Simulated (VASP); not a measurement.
# LiB18N18 (a cell with a defect) in VASP: notebook

Runs on LiB18N18 (a cell with a defect). Level: PBE0. Tasks: single point.

All numbers are computed with VASP 6.6.1; they aren't measurements. Logs are shortened: lines on timing, memory, paths and dates and some standing lists are left out, and cuts for length are marked.

## 1. The cell of the first run

The cell holds a defect, 37 atoms: a = 7.465 Å, b = 7.465 Å, c = 6.495 Å, α = 90.00°, β = 90.00°, γ = 120.00°.

## 2. Single point, PBE0

The input, POSCAR:

```
LiB18N18
1.0
    7.4650312800      0.0000000000      0.0000000000
   -3.7325156400      6.4649067300      0.0000000000
    0.0000000000      0.0000000000      6.4954828800
B N Li
18 18 1
Direct
    0.1113898100      0.2219229700      0.2388070400
    0.2226611200      0.1112279400      0.7625313900
    0.1113936300      0.5556537800      0.2386586300
    0.2215700500      0.4438149000      0.7515731100
    0.1124840900      0.8893346900      0.2496435300
    0.2226572400      0.7774960100      0.7625385000
    0.4439897100      0.2208358100      0.2497121000
    0.5563975300      0.1112345000      0.7625126500
    0.4418135400      0.5539936700      0.2327110800
    0.5547376700      0.4416502300      0.7685661200
    0.4439888200      0.8893247500      0.2496138500
    0.5547419800      0.7791685100      0.7684829700
    0.7776624400      0.2219204500      0.2387580200
    0.8900659300      0.1123145700      0.7514414700
    0.7793198100      0.5539988800      0.2327034600
    0.8900679900      0.4438240600      0.7515239700
    0.7793154900      0.8914938000      0.2327489000
    0.8922317300      0.7791492300      0.7683968900
    0.1117260600      0.2221574100      0.7504762000
    0.2223304300      0.1109964600      0.2507953300
    0.1117269400      0.5556337500      0.7505588900
    0.2218588700      0.4440195300      0.2337663400
    0.1121878500      0.8891277900      0.7674563600
    0.2223309000      0.7775161800      0.2505932500
    0.4447566100      0.2216917000      0.7676091800
    0.5558046000      0.1109882400      0.2507263100
    0.4460274100      0.5560479200      0.7571162900
    0.5562196300      0.4452905900      0.2441862700
    0.4447528100      0.8891351800      0.7675046700
    0.5562139700      0.7770951900      0.2441075900
    0.7782507900      0.2221617200      0.7504467400
    0.8892958400      0.1114546900      0.2338430700
    0.7778326800      0.5560388400      0.7570342500
    0.8892976500      0.4440185000      0.2337128800
    0.7778337000      0.8878582000      0.7569380000
    0.8880338300      0.7771045900      0.2441253000
    0.6668340600      0.6663816100      0.5005983000
```

The input, INCAR.step1:

```
SYSTEM = LiB18N18
PREC = Accurate
ENCUT = 650
EDIFF = 1E-5
ISMEAR = -1
SIGMA = 0.01
LREAL = Auto
LASPH = .TRUE.
NELM = 120
ALGO = Normal
ISIF = 2
LWAVE = .TRUE.
LCHARG = .FALSE.
NBANDS = 98
GGA = PE
NELECT = 146.0
GGA_COMPAT = .FALSE.
```

The input, INCAR.step2:

```
SYSTEM = LiB18N18
PREC = Accurate
ENCUT = 650
EDIFF = 1E-6
ISMEAR = -1
SIGMA = 0.01
LREAL = Auto
LASPH = .TRUE.
NELM = 120
ALGO = Normal
ISIF = 2
LWAVE = .FALSE.
LCHARG = .FALSE.
GGA = PE
LHFCALC = .TRUE.
AEXX = 0.25
PRECFOCK = Fast
NBANDS = 98
ISTART = 1
NELECT = 146.0
GGA_COMPAT = .FALSE.
```

The input, KPOINTS:

```
regular mesh
0
G
  1 1 1
  0 0 0
```

Potentials or basis: VASP PAW PBE potentials, release 64 (B, N, Li_sv).

On the command line:

```sh
cat potpaw_PBE.64/B/POTCAR potpaw_PBE.64/N/POTCAR potpaw_PBE.64/Li_sv/POTCAR > POTCAR
cp INCAR.step1 INCAR
mpirun -np 1 vasp_gam > vasp.out
cp INCAR.step2 INCAR
mpirun -np 1 vasp_gam > vasp.out
```

OUTCAR:

```text
SYSTEM = LiB18N18
   PREC = Accurate
   ENCUT = 650
   EDIFF = 1E-6
   ISMEAR = -1
   LREAL = Auto
   LASPH = .TRUE.
   NELM = 120
   ISIF = 2
   GGA = PE
   LHFCALC = .TRUE.
   AEXX = 0.25
   PRECFOCK = Fast
   ISTART = 1
   NELECT = 146.0

 ion  position               nearest neighbor table
   1  0.111  0.222  0.239-  32 1.44  22 1.44  20 1.44
   2  0.223  0.111  0.763-  25 1.44  23 1.44  19 1.44
   3  0.111  0.556  0.239-  34 1.44  22 1.44  24 1.44
   4  0.222  0.444  0.752-  19 1.43  21 1.43  27 1.45
   5  0.112  0.889  0.250-  20 1.43  24 1.43  36 1.45
   6  0.223  0.777  0.763-  29 1.44  23 1.44  21 1.44
   7  0.444  0.221  0.250-  20 1.43  26 1.43  28 1.45
   8  0.556  0.111  0.763-  29 1.44  25 1.44  31 1.44
   9  0.442  0.554  0.233-  22 1.42  30 1.44  28 1.44  37 2.27
  10  0.555  0.442  0.769-  25 1.42  33 1.44  27 1.44  37 2.27
  11  0.444  0.889  0.250-  24 1.43  26 1.43  30 1.45
  12  0.555  0.779  0.768-  29 1.42  35 1.44  27 1.44  37 2.27
  13  0.778  0.222  0.239-  32 1.44  34 1.44  26 1.44
  14  0.890  0.112  0.751-  19 1.43  31 1.43  35 1.45
  15  0.779  0.554  0.233-  34 1.42  28 1.44  36 1.44  37 2.27
  16  0.890  0.444  0.752-  21 1.43  31 1.43  33 1.45
  17  0.779  0.891  0.233-  32 1.42  30 1.44  36 1.44  37 2.27
  18  0.892  0.779  0.768-  23 1.42  33 1.44  35 1.44  37 2.27
  19  0.112  0.222  0.750-   4 1.43  14 1.43   2 1.44
  20  0.222  0.111  0.251-   7 1.43   5 1.43   1 1.44
  21  0.112  0.556  0.751-  16 1.43   4 1.43   6 1.44
  22  0.222  0.444  0.234-   9 1.42   3 1.44   1 1.44
  23  0.112  0.889  0.767-  18 1.42   2 1.44   6 1.44
  24  0.222  0.778  0.251-  11 1.43   5 1.43   3 1.44
[... 10 lines left out ...]
  35  0.778  0.888  0.757-  12 1.44  18 1.44  14 1.45
  36  0.888  0.777  0.244-  17 1.44  15 1.44   5 1.45
  37  0.667  0.666  0.501-  10 2.27  12 2.27  15 2.27   9 2.27  17 2.27  18 2.27

  LATTYP: Found a hexagonal cell.
 ALAT       =     7.4650312800
 C/A-ratio  =     0.8701213212

  Lattice vectors:

 A1 = (   7.4650312800,   0.0000000000,   0.0000000000)
 A2 = (  -3.7325156400,   6.4649067300,   0.0000000000)
 A3 = (   0.0000000000,   0.0000000000,   6.4954828800)

Analysis of symmetry for initial positions (statically):
=====================================================================
 Subroutine PRICEL returns:
 Original cell was already a primitive cell.

 Routine SETGRP: Setting up the symmetry group for a
 hexagonal supercell.

 Subroutine GETGRP returns: Found  1 space group operations
 (whereof  1 operations were pure point group operations)
 out of a pool of 24 trial point group operations.

The static configuration has the point symmetry C_1 .

Analysis of symmetry for dynamics (positions and initial velocities):
=====================================================================
 Subroutine PRICEL returns:
 Original cell was already a primitive cell.

 Routine SETGRP: Setting up the symmetry group for a
 hexagonal supercell.

 Subroutine GETGRP returns: Found  1 space group operations
 (whereof  1 operations were pure point group operations)
 out of a pool of 24 trial point group operations.

The dynamic configuration has the point symmetry C_1 .

 Subroutine INISYM returns: Found  1 space group operations
 (whereof  1 operations are pure point group operations),
 and found     1 'primitive' translations

----------------------------------------------------------------------------------------

                                     Primitive cell

  volume of cell :     313.4768

  direct lattice vectors                    reciprocal lattice vectors
     7.465031280  0.000000000  0.000000000     0.133957912  0.077340636  0.000000000
    -3.732515640  6.464906730  0.000000000     0.000000000  0.154681273  0.000000000
     0.000000000  0.000000000  6.495482880     0.000000000  0.000000000  0.153953142

  length of vectors
     7.465031280  7.465031281  6.495482880     0.154681273  0.154681273  0.153953142

  position of ions in fractional coordinates (direct lattice)
     0.111389810  0.221922970  0.238807040
     0.222661120  0.111227940  0.762531390
     0.111393630  0.555653780  0.238658630
     0.221570050  0.443814900  0.751573110
     0.112484090  0.889334690  0.249643530
     0.222657240  0.777496010  0.762538500
[... 29 lines left out ...]
     0.888033830  0.777104590  0.244125300
     0.666834060  0.666381610  0.500598300

  ion indices of the primitive-cell ions
   primitive index   ion index
                 1           1
                 2           2
                 3           3
                 4           4
                 5           5
                 6           6
[... 29 lines left out ...]
                36          36
                37          37

----------------------------------------------------------------------------------------

 KPOINTS: regular mesh

Automatic generation of k-mesh.
 Grid dimensions read from file:
 generate k-points for:    1    1    1

 Generating k-lattice:

  Cartesian coordinates                     Fractional coordinates (reciprocal lattice)
     0.133957912  0.077340636  0.000000000     1.000000000  0.000000000  0.000000000
     0.000000000  0.154681273  0.000000000     0.000000000  1.000000000  0.000000000
     0.000000000  0.000000000  0.153953142     0.000000000  0.000000000  1.000000000

  Length of vectors
     0.154681273  0.154681273  0.153953142

  Shift w.r.t. Gamma in fractional coordinates (k-lattice)
     0.000000000  0.000000000  0.000000000

 Subroutine IBZKPT returns following result:
 ===========================================

 Found      1 irreducible k-points:

 Following reciprocal coordinates:
            Coordinates               Weight
  0.000000  0.000000  0.000000      1.000000
   k-points           NKPTS =      1   k-points in BZ     NKDIM =      1   number of bands    NBANDS=     98
   number of dos      NEDOS =    301   number of ions     NIONS =     37
   total plane-waves  NPLWV = 221184
   dimension x,y,z NGX =    64 NGY =   64 NGZ =   54
   dimension x,y,z NGXF=   128 NGYF=  128 NGZF=  108
   ions per type =              18  18   1
   NGX,Y,Z   is equivalent  to a cutoff of  14.25, 14.25, 13.82 a.u.
   NGXF,Y,Z  is equivalent  to a cutoff of  28.51, 28.51, 27.64 a.u.
 SYSTEM =  LiB18N18
   PREC   = accura    normal or accurate (medium, high low for compatibility)
   ISTART =      1    job   : 0-new  1-cont  2-samecut
   ICHARG =      0    charge: 1-file 2-atom 10-const
   ISPIN  =      1    spin polarized calculation?
   LNONCOLLINEAR =      F non collinear calculations
   LSORBIT =      F    spin-orbit coupling
   LASPH  =      T    aspherical Exc in radial PAW
   ENCUT  =  650.0 eV  47.77 Ry    6.91 a.u.  15.52 15.52 13.50*2*pi/ulx,y,z
   NELM   =    120;   NELMIN=  2; NELMDL=  0     # of ELM steps
   EDIFF  = 0.1E-05   stopping-criterion for ELM
   LREAL  =      T    real-space projection
   EDIFFG = 0.1E-04   stopping-criterion for IOM
   NSW    =      0    number of steps for IOM
   IBRION =     -1    ionic relax: 0-MD 1-quasi-New 2-CG
   NFREE  =      0    steps in history (QN), initial steepest desc. (CG)
   ISIF   =      2    stress and relaxation
   ISYM   =      3    0-nonsym 1-usesym 2-fastsym
   POTIM  = 0.5000    time-step for ionic-motion
   TEBEG  =    0.0;   TEEND  =   0.0 temperature during run
   PSTRESS=    0.0 pullay stress
   NELECT =     146.0000    total number of electrons
   NUPDOWN=      -1.0000    fix difference up-down
   EMIN   =  10.00;   EMAX   =-10.00  energy-range for DOS
   EFERMI =   0.00;   METHOD = LEGACY
   ISMEAR =    -1;   SIGMA  =   0.01  broadening in eV -4-tet -1-fermi 0-gaus
   EFERMI_NEDOS =   21; number of points for ismear=-14 and -15
   IALGO  =     38    algorithm
   IMIX   =      1    mixing-type and parameters
     AMIX     =   0.40;   BMIX     =  1.00
     AMIX_MAG =   1.60;   BMIX_MAG =  1.00
  volume/ion in A,a.u.               =       8.47        57.17
  Fermi-wavevector in a.u.,A,eV,Ry     =   1.268987  2.398039 21.909859  1.610329
  Thomas-Fermi vector in A             =   2.402053
   LORBIT       =      0    0 simple, 1 ext, 2 COOP (PROOUT), +10 PAW based schemes
   GGA     = PE    functional components
   LHFCALC =     T    Hartree Fock is set to
   PRECFOCK=fast      Normal, Fast or Accurate (Low or Medium for compatibility)
   ENCUT4O =  -1.0   cutoff for four orbital integrals eV
   NKREDX  =     1    reduce k-point grid by
   NKREDY  =     1    reduce k-point grid by
   NKREDZ  =     1    reduce k-point grid by
   AEXX    =    0.2500 exact exchange contribution
   HFSCREEN=    0.0000 screening length (either q_TF or 0.3 A-1)
   HFSCREENC=   0.0000 screening length for correlation (either q_TF or 0.3 A-1)
   ENCUTFOCK=  -1.0 apply spherical cutoff to Coloumb kernel
   IVDW    =     0    specifies the selected vdW correction
   LEPSILON=     F    determine dielectric tensor
   LRPA    =     F    only Hartree local field effects (RPA)
 non-spin polarized calculation
  energy-cutoff  :      650.00
  volume of cell :      313.48
 maximum number of plane-waves:      5900
 NGX is ok and might be reduce to    64

 number of electron     145.9999993 magnetization

 Free energy of the ion-electron system (eV)
  ---------------------------------------------------
  ext. energy  EPLUGINS =         0.00000000
  ---------------------------------------------------
  free energy    TOTEN  =      -390.80360521 eV

  energy without entropy =     -390.80360521  energy(sigma->0) =     -390.80360521

 E-fermi :   1.6178     XC(G=0):  -8.1105

 val. band max:        1.3430929978   @ k =   0.0000   0.0000   0.0000
 cond. band min:       8.6550448078   @ k =   0.0000   0.0000   0.0000
 fundamental gap:      7.3119518100
 Fermi energy:         1.6177860074

 k-point     1 :       0.0000    0.0000    0.0000
  band No.  band energies     occupation
      1     -46.1308      2.00000
      2     -18.2220      2.00000
      3     -17.8627      2.00000
      4     -16.1677      2.00000
      5     -16.0964      2.00000
      6     -16.0963      2.00000
[... 77 lines left out ...]
     84      10.9247      0.00000
     85      11.2339      0.00000
 [bands above 85 left out]

------------------------ aborting loop because EDIFF is reached ----------------------------------------

  FORCE on cell =-STRESS in cart. coord.  units (eV):
  Direction    XX          YY          ZZ          XY          YZ          ZX
  --------------------------------------------------------------------------------------
  -------------------------------------------------------------------------------------
  Total        0.4930636      0.5099348      3.3454453     -0.0095805     -0.0016448     -0.0023788
  in kB        2.5200446      2.6062731     17.0985460     -0.0489657     -0.0084063     -0.0121581
  external PRESSURE =       7.4082879 kB  Pullay stress =       0.0000000 kB

 VOLUME and BASIS-vectors are now :
 -----------------------------------------------------------------------------
  energy-cutoff  :      650.00
  volume of cell :      313.48
      direct lattice vectors                 reciprocal lattice vectors
     7.465031280  0.000000000  0.000000000     0.133957912  0.077340636  0.000000000
    -3.732515640  6.464906730  0.000000000     0.000000000  0.154681273  0.000000000
     0.000000000  0.000000000  6.495482880     0.000000000  0.000000000  0.153953142

 POSITION                                       TOTAL-FORCE (eV/Angst)
 -----------------------------------------------------------------------------------
      0.00320      1.43471      1.55117         0.003363     -0.002176      0.000849
      1.24701      0.71908      4.95301        -0.004042      0.000197     -0.001835
     -1.24243      3.59225      1.55020        -0.000208      0.002010      0.003132
     -0.00252      2.86922      4.88183        -0.024222     -0.014676      0.011231
     -2.47976      5.74947      1.62156         0.023299      0.014239     -0.009427
     -1.23987      5.02644      4.95306        -0.000904     -0.002418     -0.003162
[... 29 lines left out ...]
      3.72865      5.02391      1.58571        -0.035181     -0.021980      0.019652
      2.49066      4.30809      3.25163         0.000856      0.003725     -0.000173
 -----------------------------------------------------------------------------------
    total drift:                               -0.002588      0.001439     -0.004656

  FREE ENERGIE OF THE ION-ELECTRON SYSTEM (eV)
  ---------------------------------------------------
  free  energy   TOTEN  =      -390.8036052092 eV

  energy  without entropy=     -390.8036052092  energy(sigma->0) =     -390.80360521
```

It took 3.4 min on 1 thread of Intel Xeon (Emerald Rapids), shared host; peak memory 0.54 GiB.

What came out:

```yaml
Free_energy: -390.8036 eV
Largest_force: 0.047 eV/Å
```

Forces in eV/Å, atoms in the order of the input:
```
B    0.003 -0.002  0.001
B   -0.004  0.000 -0.002
B    0.000  0.002  0.003
B   -0.024 -0.015  0.011
B    0.023  0.014 -0.009
B   -0.001 -0.002 -0.003
B   -0.001 -0.029 -0.010
B    0.001  0.001 -0.001
B   -0.033 -0.020 -0.008
B    0.001 -0.040  0.009
B   -0.025  0.014 -0.009
B   -0.033  0.017  0.010
B   -0.001 -0.001  0.003
B    0.001  0.026  0.012
B    0.035 -0.019 -0.010
B    0.025 -0.016  0.012
B    0.002  0.039 -0.009
B    0.030  0.021  0.009
N    0.000  0.003  0.019
N    0.004  0.001 -0.020
N    0.000 -0.003  0.016
N    0.025  0.016  0.002
N   -0.022 -0.015 -0.004
N    0.000  0.002 -0.018
N    0.000  0.029 -0.006
N   -0.001 -0.002 -0.019
N    0.032  0.020 -0.020
N    0.000  0.040  0.020
N    0.026 -0.014 -0.003
N    0.034 -0.019  0.021
N   -0.001  0.001  0.018
N   -0.001 -0.028  0.003
N   -0.036  0.021 -0.022
N   -0.025  0.015  0.004
N   -0.001 -0.040 -0.019
N   -0.035 -0.022  0.020
Li   0.001  0.004  0.000
```

Caveat: the k points lie up to 0.97 Å⁻¹ apart, too coarse for converged energies, forces and pressures; the cell carries a net charge on a neutralising background, which shifts energy and pressure; the cell is charged against a uniform background, so pressure and absolute levels hang on convention; the PAW data sets were made with another functional, which shifts forces and pressure a little.

[end of part 1 of 2]
